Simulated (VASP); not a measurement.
CsRb: relaxation of cell and atoms with LDA

Crystal: CsRb.

```xyz
2
Lattice="3.0379 -4.2532 0.0000 3.0379 4.2532 0.0000 0.0000 0.0000 8.3899" Properties=species:S:1:pos:R:3 pbc="T T T"
Cs    0.0000    0.0000    0.0000
Rb    3.0379    0.0000    4.1950
```

| Item | Value |
| --- | --- |
| Program | VASP 6.6.1 |
| Task | relaxation of cell and atoms |
| Functional | LDA |
| Potentials or basis | VASP PAW LDA potentials, release 64 (Cs_sv, Rb_sv) |
| Cutoff | 500 eV |
| k mesh | 4 × 4 × 2 |
| Occupations | fermi-dirac, width 0.2 eV |
| Spin | no spin polarisation |
| Dipole correction | no |
| Further INCAR settings | ALGO = Normal; EDIFF = 1e-07; IBRION = 2; EDIFFG = -0.01; NSW = 80; ISIF = 3 |

```json
{
 "Relaxed volume": "86.32 Å³/atom",
 "Relaxed cell": "a = 4.830 Å, b = 4.830 Å, c = 7.651 Å, α = 90.00°, β = 90.00°, γ = 104.70°",
 "Space group after relaxing (to 0.1 Å)": "Cmmm (No. 65)",
 "Energy gained by relaxing": "36.7 meV/atom",
 "Ionic steps": "14",
 "Pressure after relaxing": "0.0 GPa",
 "Band gap on the k mesh": "zero (bands 9 and 10 overlap by 1.64 eV)"
}
```

The path:
| step | energy change (eV) | largest force (eV/Å) | pressure (GPa) | volume (Å³) |
| --- | --- | --- | --- | --- |
| 1 | 0.0000 | 0.0000 | -0.44 | 216.80 |
| 2 | -0.0236 | 0.0000 | -0.39 | 207.67 |
| 3 | -0.0648 | 0.0000 | -0.18 | 185.18 |
| 4 | -0.0237 | 0.0000 | 0.65 | 145.19 |
| 5 | -0.0724 | 0.0000 | -0.03 | 174.01 |
| 6 | -0.0725 | 0.0000 | 0.00 | 172.38 |
| 7 | -0.0727 | 0.0000 | 0.00 | 172.35 |
| 8 | -0.0729 | 0.0000 | 0.00 | 172.24 |
| 9 | -0.0729 | 0.0000 | 0.00 | 172.00 |
| 10 | -0.0730 | 0.0000 | 0.00 | 172.12 |
| 11 | -0.0730 | 0.0000 | 0.00 | 172.28 |
| 12 | -0.0732 | 0.0000 | -0.01 | 172.74 |
| 13 | -0.0734 | 0.0000 | -0.02 | 173.60 |
| 14 | -0.0735 | 0.0000 | 0.00 | 172.64 |

Final structure:
```cif
data_structure
_symmetry_space_group_name_H-M 'P 1'
_symmetry_Int_Tables_number 1
_cell_length_a 4.8301
_cell_length_b 4.8301
_cell_length_c 7.6505
_cell_angle_alpha 90.000
_cell_angle_beta 90.000
_cell_angle_gamma 104.704
_cell_volume 172.64
loop_
_atom_site_label
_atom_site_type_symbol
_atom_site_fract_x
_atom_site_fract_y
_atom_site_fract_z
_atom_site_occupancy
Cs1 Cs 0.00000 0.00000 0.00000 1
Rb1 Rb 0.50000 0.50000 0.50000 1
```

Levels at points of the mesh, in eV from the Fermi level:
```tsv
k point	band 6	band 7	band 8	band 9	band 10	band 11	band 12	band 13
(0.00, 0.00, 0.00)	-10.47	-10.38	-10.34	-1.97	0.15	1.30	1.63	2.98
(0.50, 0.00, 0.00)	-10.60	-10.45	-10.35	-0.05	0.08	1.10	1.50	1.87
(0.50, 0.50, 0.00)	-10.61	-10.52	-10.42	0.08	0.79	0.92	1.28	1.76
(0.00, 0.00, 0.50)	-10.48	-10.38	-10.34	-1.14	-1.12	1.82	1.97	2.64
(0.50, 0.00, 0.50)	-10.60	-10.45	-10.35	-0.11	0.19	0.98	1.20	2.01
(0.50, 0.50, 0.50)	-10.61	-10.52	-10.43	0.53	0.77	1.16	1.46	2.00
```

Wall time 4.1 min on 1 thread of Intel Xeon 8481C (shared host), peak memory 0.28 GiB.

Caveat: the k points lie up to 0.41 Å⁻¹ apart in the final cell, too coarse for converged energies and pressures of a metal; the volume moved by over 15 % at a fixed basis, so the end points are rough; spin-orbit coupling is left out, which moves the levels of the heavy elements.
